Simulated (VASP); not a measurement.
# InP (zincblende type) (F-43m) in VASP: further runs

InP (zincblende type) is run at these levels: r2SCAN; tasks: single point.

All numbers are computed with VASP 6.6.1; they aren't measurements. Logs are shortened: lines on timing, memory, paths and dates and some standing lists are left out, and cuts for length are marked.

## 1. The cell of the first run

The structure is cubic, space group F-43m (No. 216). The conventional cell has a = 5.091 Å, b = 5.091 Å, c = 5.091 Å, α = 90.00°, β = 90.00°, γ = 90.00°. Within 2.9 Å of In (site symmetry -43m) lie 4 P at 2.20 Å. Within 2.9 Å of P (site symmetry -43m) lie 4 In at 2.20 Å.

## 2. Single point, r2SCAN (16.49 Å³/atom)

POSCAR

```
InP
1.0
    0.0000000000      2.5453646134      2.5453646134
    2.5453646134      0.0000000000      2.5453646134
    2.5453646134      2.5453646134      0.0000000000
In P
1 1
Direct
    0.0000000000      0.0000000000      0.0000000000
    0.2500000000      0.2500000000      0.2500000000
```

INCAR.step1

```
SYSTEM = InP
ALGO = Normal ; EDIFF = 1E-5
ENCUT = 550 ; GGA = PE
GGA_COMPAT = .False. ; ISMEAR = -1
LASPH = .True. ; LCHARG = .False.
LREAL = .False. ; LWAVE = .True.
NBANDS = 16 ; NELM = 120
PREC = Accurate ; SIGMA = 0.08
```

INCAR.step2

```
SYSTEM = InP
ALGO = Normal ; EDIFF = 1E-6
ENCUT = 550 ; GGA_COMPAT = .False.
ISIF = 2 ; ISMEAR = -1
ISTART = 1 ; LASPH = .True.
LCHARG = .False. ; LMIXTAU = .True.
LREAL = .False. ; LWAVE = .False.
METAGGA = R2SCAN ; NBANDS = 16
NELM = 120 ; PREC = Accurate
SIGMA = 0.08
```

KPOINTS

```
k-points
0
Gamma
  12 12 12
  0 0 0
```

Potentials or basis: VASP PAW PBE potentials, release 64 (In_d, P).

On the command line:

```
$ cat potpaw_PBE.64/In_d/POTCAR potpaw_PBE.64/P/POTCAR > POTCAR
$ cp INCAR.step1 INCAR
$ mpirun -np 1 vasp_std > vasp.out
$ cp INCAR.step2 INCAR
$ mpirun -np 1 vasp_std > vasp.out
```

OUTCAR:

```text
SYSTEM = InP
   EDIFF = 1E-6
   ENCUT = 550
   ISIF = 2
   ISMEAR = -1
   ISTART = 1
   LASPH = .True.
   LREAL = .False.
   METAGGA = R2SCAN
   NELM = 120
   PREC = Accurate

 ion  position               nearest neighbor table
   1  0.000  0.000  0.000-   2 2.20   2 2.20   2 2.20   2 2.20
   2  0.250  0.250  0.250-   1 2.20   1 2.20   1 2.20   1 2.20

  LATTYP: Found a face centered cubic cell.
 ALAT       =     5.0907292268

  Lattice vectors:

 A1 = (   0.0000000000,   2.5453646134,   2.5453646134)
 A2 = (   2.5453646134,   0.0000000000,   2.5453646134)
 A3 = (   2.5453646134,   2.5453646134,   0.0000000000)

Analysis of symmetry for initial positions (statically):
=====================================================================
 Subroutine PRICEL returns:
 Original cell was already a primitive cell.

 Routine SETGRP: Setting up the symmetry group for a
 face centered cubic supercell.

 Subroutine GETGRP returns: Found 24 space group operations
 (whereof 24 operations were pure point group operations)
 out of a pool of 48 trial point group operations.

The static configuration has the point symmetry T_d .

Analysis of symmetry for dynamics (positions and initial velocities):
=====================================================================
 Subroutine PRICEL returns:
 Original cell was already a primitive cell.

 Routine SETGRP: Setting up the symmetry group for a
 face centered cubic supercell.

 Subroutine GETGRP returns: Found 24 space group operations
 (whereof 24 operations were pure point group operations)
 out of a pool of 48 trial point group operations.

The dynamic configuration has the point symmetry T_d .

 Subroutine INISYM returns: Found 24 space group operations
 (whereof 24 operations are pure point group operations),
 and found     1 'primitive' translations

----------------------------------------------------------------------------------------

                                     Primitive cell

  volume of cell :      32.9822

  direct lattice vectors                    reciprocal lattice vectors
     0.000000000  2.545364613  2.545364613    -0.196435512  0.196435512  0.196435512
     2.545364613  0.000000000  2.545364613     0.196435512 -0.196435512  0.196435512
     2.545364613  2.545364613  0.000000000     0.196435512  0.196435512 -0.196435512

  length of vectors
     3.599689157  3.599689157  3.599689157     0.340236286  0.340236286  0.340236286

  position of ions in fractional coordinates (direct lattice)
     0.000000000  0.000000000  0.000000000
     0.250000000  0.250000000  0.250000000

  ion indices of the primitive-cell ions
   primitive index   ion index
                 1           1
                 2           2

----------------------------------------------------------------------------------------

 KPOINTS: k-points

Automatic generation of k-mesh.
 Grid dimensions read from file:
 generate k-points for:   12   12   12

 Generating k-lattice:

  Cartesian coordinates                     Fractional coordinates (reciprocal lattice)
    -0.016369626  0.016369626  0.016369626     0.083333333  0.000000000  0.000000000
     0.016369626 -0.016369626  0.016369626     0.000000000  0.083333333  0.000000000
     0.016369626  0.016369626 -0.016369626     0.000000000  0.000000000  0.083333333

  Length of vectors
     0.028353024  0.028353024  0.028353024

  Shift w.r.t. Gamma in fractional coordinates (k-lattice)
     0.000000000  0.000000000  0.000000000

 Subroutine IBZKPT returns following result:
 ===========================================

 Found     72 irreducible k-points:

 Following reciprocal coordinates:
            Coordinates               Weight
  0.000000  0.000000  0.000000      1.000000
  0.083333  0.000000  0.000000      8.000000
  0.166667  0.000000  0.000000      8.000000
  0.250000  0.000000  0.000000      8.000000
  0.333333  0.000000  0.000000      8.000000
  0.416667  0.000000  0.000000      8.000000
[... 16 lines left out ...]
  0.500000  0.166667  0.000000     24.000000
 -0.416667  0.166667  0.000000     24.000000
 [... further k-points ...]
   k-points           NKPTS =     72   k-points in BZ     NKDIM =     72   number of bands    NBANDS=     16
   number of dos      NEDOS =    301   number of ions     NIONS =      2
   total plane-waves  NPLWV =  21952
   dimension x,y,z NGX =    28 NGY =   28 NGZ =   28
   dimension x,y,z NGXF=    56 NGYF=   56 NGZF=   56
   ions per type =               1   1
   NGX,Y,Z   is equivalent  to a cutoff of  12.93, 12.93, 12.93 a.u.
   NGXF,Y,Z  is equivalent  to a cutoff of  25.86, 25.86, 25.86 a.u.
 SYSTEM =  InP
   PREC   = accura    normal or accurate (medium, high low for compatibility)
   ISTART =      1    job   : 0-new  1-cont  2-samecut
   ICHARG =      0    charge: 1-file 2-atom 10-const
   ISPIN  =      1    spin polarized calculation?
   LNONCOLLINEAR =      F non collinear calculations
   LSORBIT =      F    spin-orbit coupling
   LASPH  =      T    aspherical Exc in radial PAW
   ENCUT  =  550.0 eV  40.42 Ry    6.36 a.u.   6.88  6.88  6.88*2*pi/ulx,y,z
   NELM   =    120;   NELMIN=  2; NELMDL=  0     # of ELM steps
   EDIFF  = 0.1E-05   stopping-criterion for ELM
   LREAL  =      F    real-space projection
   EDIFFG = 0.1E-04   stopping-criterion for IOM
   NSW    =      0    number of steps for IOM
   IBRION =     -1    ionic relax: 0-MD 1-quasi-New 2-CG
   NFREE  =      0    steps in history (QN), initial steepest desc. (CG)
   ISIF   =      2    stress and relaxation
   ISYM   =      2    0-nonsym 1-usesym 2-fastsym
   POTIM  = 0.5000    time-step for ionic-motion
   TEBEG  =    0.0;   TEEND  =   0.0 temperature during run
   PSTRESS=    0.0 pullay stress
   NELECT =      18.0000    total number of electrons
   NUPDOWN=      -1.0000    fix difference up-down
   EMIN   =  10.00;   EMAX   =-10.00  energy-range for DOS
   EFERMI =   0.00;   METHOD = LEGACY
   ISMEAR =    -1;   SIGMA  =   0.08  broadening in eV -4-tet -1-fermi 0-gaus
   EFERMI_NEDOS =   21; number of points for ismear=-14 and -15
   IALGO  =     38    algorithm
   IMIX   =      4    mixing-type and parameters
     AMIX     =   0.40;   BMIX     =  1.00
     AMIX_MAG =   1.60;   BMIX_MAG =  1.00
  volume/ion in A,a.u.               =      16.49       111.29
  Fermi-wavevector in a.u.,A,eV,Ry     =   1.337845  2.528160 24.352090  1.789828
  Thomas-Fermi vector in A             =   2.466361
   LORBIT       =      0    0 simple, 1 ext, 2 COOP (PROOUT), +10 PAW based schemes
   METAGGA = R2SCAN    functional components
   LHFCALC =     F    Hartree Fock is set to
   AEXX    =    0.0000 exact exchange contribution
   IVDW    =     0    specifies the selected vdW correction
   LEPSILON=     F    determine dielectric tensor
   LRPA    =     F    only Hartree local field effects (RPA)
 non-spin polarized calculation
  energy-cutoff  :      550.00
  volume of cell :       32.98
 maximum number of plane-waves:       982
   NGX = 13   NGY = 13   NGZ = 13

 number of electron      17.9999997 magnetization

 Free energy of the ion-electron system (eV)
  ---------------------------------------------------
  ext. energy  EPLUGINS =         0.00000000
  ---------------------------------------------------
  free energy    TOTEN  =       -29.16971897 eV

  energy without entropy =      -29.16969958  energy(sigma->0) =      -29.16970927

 E-fermi :  11.5858     XC(G=0): -12.0591

 val. band max:       11.1015207837   @ k =   0.0000   0.0000   0.0000
 cond. band min:      12.0845357876   @ k =   0.5000   0.5000   0.0000
 fundamental gap:      0.9830150039
 Fermi energy:        11.5857553449

 k-point     1 :       0.0000    0.0000    0.0000
  band No.  band energies     occupation
      1      -5.5061      2.00000
      2      -5.5061      2.00000
      3      -5.5061      2.00000
      4      -4.9626      2.00000
      5      -4.9442      2.00000
      6      -4.9442      2.00000
[... 8 lines left out ...]
     15      21.4484      0.00000
     16      22.5238      0.00000

 k-point     2 :       0.0833    0.0000    0.0000
  band No.  band energies     occupation
      1      -5.5988      2.00000
      2      -5.4928      2.00000
      3      -5.4928      2.00000
      4      -4.9449      2.00000
      5      -4.9449      2.00000
      6      -4.7530      2.00000
[... 8 lines left out ...]
     15      20.8654      0.00000
     16      22.7108      0.00000

 k-point     3 :       0.1667    0.0000    0.0000
  band No.  band energies     occupation
      1      -5.7418      2.00000
      2      -5.4585      2.00000
      3      -5.4585      2.00000
      4      -4.9442      2.00000
      5      -4.9442      2.00000
      6      -4.2583      2.00000
[... 8 lines left out ...]
     15      20.2094      0.00000
     16      22.2455      0.00000

 k-point     4 :       0.2500    0.0000    0.0000
  band No.  band energies     occupation
      1      -5.8645      2.00000
      2      -5.4175      2.00000
      3      -5.4175      2.00000
      4      -4.9358      2.00000
      5      -4.9358      2.00000
      6      -3.5506      2.00000
[... 8 lines left out ...]
     15      20.2401      0.00000
     16      21.8667      0.00000
[... 324 lines left out ...]
 k-point    22 :       0.4167    0.1667    0.0000
  band No.  band energies     occupation
      1      -6.0032      2.00000
      2      -5.3368      2.00000
      3      -5.2971      2.00000
      4      -5.0156      2.00000
      5      -4.8662      2.00000
      6      -1.9281      2.00000
[... 8 lines left out ...]
     15      22.8259      0.00000
     16      24.4134      0.00000

 k-point    23 :       0.5000    0.1667    0.0000
  band No.  band energies     occupation
      1      -6.0296      2.00000
      2      -5.3359      2.00000
      3      -5.2890      2.00000
      4      -4.9784      2.00000
      5      -4.8735      2.00000
      6      -1.0392      2.00000
[... 8 lines left out ...]
     15      23.0402      0.00000
     16      24.9487      0.00000

 k-point    24 :      -0.4167    0.1667    0.0000
  band No.  band energies     occupation
      1      -6.0285      2.00000
      2      -5.3396      2.00000
      3      -5.2946      2.00000
      4      -4.9449      2.00000
      5      -4.9010      2.00000
      6      -0.8478      2.00000
[... 8 lines left out ...]
     15      22.0163      0.00000
     16      24.2835      0.00000

 [... further k-points ...]

------------------------ aborting loop because EDIFF is reached ----------------------------------------

  FORCE on cell =-STRESS in cart. coord.  units (eV):
  Direction    XX          YY          ZZ          XY          YZ          ZX
  --------------------------------------------------------------------------------------
  -------------------------------------------------------------------------------------
  Total       16.5168515     16.5168515     16.5168515      0.0000000      0.0000000      0.0000000
  in kB      802.3388914    802.3388914    802.3388914      0.0000000      0.0000000      0.0000000
  external PRESSURE =     802.3388914 kB  Pullay stress =       0.0000000 kB

 VOLUME and BASIS-vectors are now :
 -----------------------------------------------------------------------------
  energy-cutoff  :      550.00
  volume of cell :       32.98
      direct lattice vectors                 reciprocal lattice vectors
     0.000000000  2.545364613  2.545364613    -0.196435512  0.196435512  0.196435512
     2.545364613  0.000000000  2.545364613     0.196435512 -0.196435512  0.196435512
     2.545364613  2.545364613  0.000000000     0.196435512  0.196435512 -0.196435512

 POSITION                                       TOTAL-FORCE (eV/Angst)
 -----------------------------------------------------------------------------------
      0.00000      0.00000      0.00000         0.000000      0.000000      0.000000
      1.27268      1.27268      1.27268        -0.000000     -0.000000     -0.000000
 -----------------------------------------------------------------------------------
    total drift:                               -0.000001     -0.000001     -0.000001

  FREE ENERGIE OF THE ION-ELECTRON SYSTEM (eV)
  ---------------------------------------------------
  free  energy   TOTEN  =       -29.1697189678 eV

  energy  without entropy=      -29.1696995812  energy(sigma->0) =      -29.16970927
```

It took 95 s on 1 thread of Intel Xeon 8481C, shared host; peak memory 0.19 GiB.

Results:

```yaml
Free_energy: -29.1697 eV
Pressure: 80.2 GPa
Band_gap_on_the_k_mesh: 0.98 eV (least direct gap 3.22 eV)
```

Caveat: the cell stands under pressure; the PAW data sets were made with another functional, which shifts forces and pressure a little; spin-orbit coupling is left out, which moves the levels of the heavy elements. A k mesh can miss the band edges.

## 3. Single point, r2SCAN (20.61 Å³/atom)

This run uses another cell than the first one, of 20.61 Å³/atom.

POSCAR

```
InP
1.0
    0.0000000000      2.7419109109      2.7419109109
    2.7419109109      0.0000000000      2.7419109109
    2.7419109109      2.7419109109      0.0000000000
In P
1 1
Direct
    0.0000000000      0.0000000000      0.0000000000
    0.2500000000      0.2500000000      0.2500000000
```

INCAR.step1

```
PREC = Accurate
ENCUT = 550
ISMEAR = -1
SIGMA = 0.08
LREAL = F
LASPH = T
NELM = 120
NBANDS = 16
GGA = PE
ALGO = Normal
EDIFF = 1E-5
LWAVE = T
LCHARG = F
GGA_COMPAT = F
```

INCAR.step2

```
PREC = Accurate
ENCUT = 550
EDIFF = 1E-6
ISMEAR = -1
SIGMA = 0.08
LREAL = F
LASPH = T
NELM = 120
ALGO = Normal
ISIF = 2
LWAVE = F
LCHARG = T
METAGGA = R2SCAN
LMIXTAU = T
LELF = T
LVHAR = T
NBANDS = 16
ISTART = 1
GGA_COMPAT = F
```

KPOINTS

```
Automatic mesh
0
Gamma
  12 12 12
```

Potentials or basis: VASP PAW PBE potentials, release 64 (In_d, P).

On the command line:

```
$ cat potpaw_PBE.64/In_d/POTCAR potpaw_PBE.64/P/POTCAR > POTCAR
$ cp INCAR.step1 INCAR
$ mpirun -np 1 vasp_std > vasp.out
$ cp INCAR.step2 INCAR
$ mpirun -np 1 vasp_std > vasp.out
```

Run time: 2.4 min. Hardware: 1 thread of Intel Xeon 8481C, shared host; peak memory 0.2 GiB.

Results (log left out):

| Quantity | Value |
| --- | --- |
| Free energy | -31.6477 eV |
| Pressure | 24.8 GPa |
| Band gap on the k mesh | 1.61 eV (least direct gap 2.28 eV) |

Levels at points of the mesh, in eV from the valence-band top:
| k point | band 5 | band 6 | band 7 | band 8 | band 9 | band 10 | band 11 | band 12 | band 13 | band 14 |
| --- | --- | --- | --- | --- | --- | --- | --- | --- | --- | --- |
| (0.00, 0.00, 0.00) | -14.94 | -13.64 | 0.00 | 0.00 | 0.00 | 2.28 | 4.33 | 4.33 | 4.33 | 10.19 |
| (0.50, 0.00, 0.00) | -14.91 | -11.02 | -7.18 | -1.37 | -1.37 | 2.35 | 5.08 | 5.08 | 7.84 | 11.27 |
| (0.50, 0.50, 0.00) | -14.87 | -10.11 | -6.92 | -3.22 | -3.22 | 1.61 | 2.41 | 11.32 | 11.38 | 11.65 |

Caveat: the cell stands under pressure; the PAW data sets were made with another functional, which shifts forces and pressure a little; spin-orbit coupling is left out, which moves the levels of the heavy elements.

## 4. Single point, r2SCAN (18.55 Å³/atom)

This run uses another cell than the first one, of 18.55 Å³/atom.

POSCAR

```
InP
1.0
    0.0000000000      2.6472858780      2.6472858780
    2.6472858780      0.0000000000      2.6472858780
    2.6472858780      2.6472858780      0.0000000000
In P
1 1
Direct
    0.0000000000      0.0000000000      0.0000000000
    0.2500000000      0.2500000000      0.2500000000
```

INCAR.step1

```
SYSTEM = InP
  ALGO = Normal
  EDIFF = 1E-5
  ENCUT = 550
  GGA = PE
  GGA_COMPAT = .False.
  ISMEAR = -1
  LASPH = .True.
  LCHARG = .False.
  LREAL = .False.
  LWAVE = .True.
  NBANDS = 16
  NELM = 120
  PREC = Accurate
  SIGMA = 0.08
```

INCAR.step2

```
SYSTEM = InP
  ALGO = Normal
  EDIFF = 1E-6
  ENCUT = 550
  GGA_COMPAT = .False.
  ISIF = 2
  ISMEAR = -1
  ISTART = 1
  LASPH = .True.
  LCHARG = .False.
  LMIXTAU = .True.
  LREAL = .False.
  LWAVE = .False.
  METAGGA = R2SCAN
  NBANDS = 16
  NELM = 120
  PREC = Accurate
  SIGMA = 0.08
```

KPOINTS

```
k-points
0
Gamma
  12 12 12
  0 0 0
```

On the command line:

```
$ cat potpaw_PBE.64/In_d/POTCAR potpaw_PBE.64/P/POTCAR > POTCAR
$ cp INCAR.step1 INCAR
$ mpirun -np 1 vasp_std > vasp.out
$ cp INCAR.step2 INCAR
$ mpirun -np 1 vasp_std > vasp.out
```

It used 150 s of CPU time on 1 thread of Intel(R) Xeon(R) Processor (Emerald Rapids) (shared host).

Results (log left out):

```
Free energy            : -30.7577 eV
Pressure               : 45.9 GPa
Band gap on the k mesh : 1.33 eV (least direct gap 2.78 eV)
```

Levels at points of the mesh, in eV from the valence-band top:
```csv
k point,band 6,band 7,band 8,band 9,band 10,band 11,band 12,band 13
"(0.00, 0.00, 0.00)",-14.70,0.00,0.00,0.00,2.78,4.18,4.18,4.18
"(0.50, 0.00, 0.00)",-11.54,-8.04,-1.61,-1.61,2.54,4.94,4.94,7.87
"(0.50, 0.50, 0.00)",-10.52,-7.59,-3.75,-3.75,1.33,2.21,11.19,12.21
```

Caveat: the cell stands under pressure; the PAW data sets were made with another functional, which shifts forces and pressure a little; spin-orbit coupling is left out, which moves the levels of the heavy elements. A k mesh can miss the band edges.

## 5. The runs side by side

```tsv
cell	gap on the mesh (eV)	pressure (GPa)
a = 3.600 Å, angles 60.0°, 2 atoms	0.98	80.2
a = 3.878 Å, angles 60.0°, 2 atoms	1.61	24.8
a = 3.744 Å, angles 60.0°, 2 atoms	1.33	45.9
```

Alike in all rows: task single point; level r2SCAN; potentials or basis VASP PAW PBE potentials, release 64 (In_d, P); no spin polarisation; k mesh 12 × 12 × 12; cutoff (eV) 550; smearing fermi-dirac 0.08 eV.

Caveats: the cell stands under pressure; the PAW data sets were made with another functional, which shifts forces and pressure a little; spin-orbit coupling is left out, which moves the levels of the heavy elements.

Absolute energies hang on the potentials; compare differences alone.
